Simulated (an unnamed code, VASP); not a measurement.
# One calculation of MgTl, two programs

The input INCAR:

```
SYSTEM = MgTl
ALGO = Normal
EDIFF = 1E-8
ENCUT = 520
ISIF = 2
ISMEAR = -1
LASPH = .TRUE.
LCHARG = .FALSE.
LEFG = .TRUE.
LREAL = .FALSE.
LWAVE = .FALSE.
NBANDS = 14
NELM = 60
PREC = Accurate
SIGMA = 0.05
```

File KPOINTS:

```
k-points
0
G
  9 9 9
  0 0 0
```

Contents of POSCAR:

```
MgTl
1.0
    3.6350000000      0.0181750000      0.0181750000
    0.0181750000      3.6350000000      0.0181750000
    0.0181750000      0.0181750000      3.6350000000
Mg Tl
1 1
Direct
    0.0000000000      0.0000000000      0.0000000000
    0.5000000000      0.5000000000      0.5000000000
```

Input for the unnamed code:

```yaml
crystal:
  lattice:
    - [3.635, 0.018175, 0.018175]
    - [0.018175, 3.635, 0.018175]
    - [0.018175, 0.018175, 3.635]
  atoms:
    - { symbol: Mg, position: [0.0, 0.0, 0.0] }
    - { symbol: Tl, position: [0.5, 0.5, 0.5] }
kpoints:
  mp_grid: { grid: [9, 9, 9] }
scf:
  occupations: { method: fermi_dirac, width: 0.05 }
hamiltonian:
  xc: lda
  pseudopotentials: { kind: all_electron, datasets: crystal }
output:
  forces: true
  stress: true
  eigenvalues: true
  efg: { contact_densities: true }
```

Change from the starting cell: equal xy, yz and zx shear strains of +1 %, crystal datasets.

Alike in both runs: task electric field gradients; functional LDA; k mesh 9 × 9 × 9; occupations fermi-dirac, width 0.05 eV; no spin polarisation.

|  | VASP | unnamed code |
| --- | --- | --- |
| version | VASP 6.6.1 | unnamed code |
| potentials or method | VASP PAW LDA potentials, release 64 (Mg, Tl_d), cutoff 520 eV | all-electron PAW with datasets made for the crystal, scalar-relativistic |

|  | VASP | unnamed code | unnamed code less VASP |
| --- | --- | --- | --- |
| pressure (GPa) | -2.7 | -2.4 | +0.28 |
| traceless stress, the component that is largest in VASP (GPa) | 0.08 | 0.08 | -0.006 |
| size of Vzz on the site where it differs most (V/Å²) | 19.7 | 17.0 | -2.72 |

LDA's correlation is that of Perdew and Zunger in VASP and of Perdew and Wang (1992) in the unnamed code. The unnamed code ran all-electron here, and VASP with PAW potentials.

Neither program's run includes spin-orbit coupling.

How long it took:

|  | unnamed code | VASP |
| --- | --- | --- |
| wall time | 9.3 s | not given |
| run on | 1 thread | 1 core |
| processor | Arm Neoverse V1 | Intel Xeon Platinum 8259CL (Skylake/Cascade Lake) |
| launch command | `dft run input.yaml --threads 1 --pin off --max-ram 3072MiB --backend cpu --events-out ev --progress --plain --runs-dir out` | `mpirun -np 1 vasp_std > vasp.out` |

Each time is that of a single run on a shared host, so it is rough. A time includes anything else that the run computed. The unnamed code was a development build.
